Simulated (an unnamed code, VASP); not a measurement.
## Two plane-wave programs on BN

File INCAR:

```
SYSTEM = BN
ALGO = Normal
EDIFF = 1E-6
ENCUT = 600
GGA = PE
GGA_COMPAT = .FALSE.
ISIF = 2
ISMEAR = 0
IVDW = 12
LASPH = .TRUE.
LCHARG = .FALSE.
LREAL = .FALSE.
LWAVE = .FALSE.
NBANDS = 16
NELM = 120
PREC = Accurate
SIGMA = 0.02
```

The input KPOINTS:

```
k-points
0
G
  12 12 6
  0 0 0
```

Contents of POSCAR:

```
BN
1.0
    2.5411688695      0.0000000000      0.0000000000
   -1.2705844347      2.2007167963      0.0000000000
    0.0000000000      0.0000000000      4.2028501446
B N
2 2
Direct
    0.3333333333      0.6666666667      0.0012361221
    0.6666666667      0.3333333333      0.5012361221
    0.3333333333      0.6666666667      0.3757638779
    0.6666666667      0.3333333333      0.8757638779
```

Input for the unnamed code:

```yaml
crystal:
  lattice:
    - [2.5411688695, 0.0, 0.0]
    - [-1.2705844347, 2.2007167963, 0.0]
    - [0.0, 0.0, 4.2028501446]
  atoms:
    - { symbol: B, position: [0.3333333333, 0.6666666667, 0.0012361221] }
    - { symbol: B, position: [0.6666666667, 0.3333333333, 0.5012361221] }
    - { symbol: "N", position: [0.3333333333, 0.6666666667, 0.3757638779] }
    - { symbol: "N", position: [0.6666666667, 0.3333333333, 0.8757638779] }
basis:
  ecutwfc: 420
kpoints:
  mp_grid: { grid: [12, 12, 6] }
  band_path:
    path:
      - [[0.0, 0.0, 0.0], [0.5, 0.0, 0.0], [0.33333333, 0.33333333, 0.0], [0.0, 0.0, 0.0], [0.0, 0.0, 0.5], [0.5, 0.0, 0.5], [0.33333333, 0.33333333, 0.5], [0.0, 0.0, 0.5]]
      - [[0.5, 0.0, 0.5], [0.5, 0.0, 0.0]]
      - [[0.33333333, 0.33333333, 0.5], [0.33333333, 0.33333333, 0.0]]
    npoints: 10
hamiltonian:
  xc: pbe
  dispersion: d3bj
  pseudopotentials: { kind: paw, paw: { folder: soft_1 } }
scf:
  occupations: { method: gaussian, width: 0.02 }
  n_extra_bands: 8
output:
  forces: true
  stress: true
  eigenvalues: true
```

Alike in both runs: task single point; functional PBE; dispersion D3(BJ); k mesh 12 × 12 × 6; occupations gaussian, width 0.02 eV; no spin polarisation.

|  | VASP | unnamed code |
| --- | --- | --- |
| version | VASP 6.6.1 | unnamed code |
| potentials or method | VASP PAW PBE potentials, release 64 (B, N) | scalar-relativistic, plane waves, PAW |
| plane-wave cutoff (eV) | 600 | 420 |
| valence electrons in the cell | 16 | 16 |

The unnamed code gave:

| Property | Result |
| --- | --- |
| gap on the k mesh at the Fermi level (eV) | 5.19 |
| least direct gap on the mesh (eV) | 8.31 |
| pressure (GPa) | 0.0 |

Task: Which values does VASP return?

Result: gap on the k mesh at the Fermi level (eV): 5.18; least direct gap on the mesh (eV): 8.31; pressure (GPa): 0.2.

Time and hardware:

- unnamed code: 0.68 s of wall time on 4 threads of an Intel Xeon 6975P-C (Granite Rapids), started by `dft run input.yaml --threads 4 --pin off --max-ram 12288MiB --backend cpu --events-out ev --progress --plain --runs-dir out`.

Each run was timed once on a host shared with other jobs, which can slow it. A run may also have computed things that aren't shown. The unnamed code was a development build.
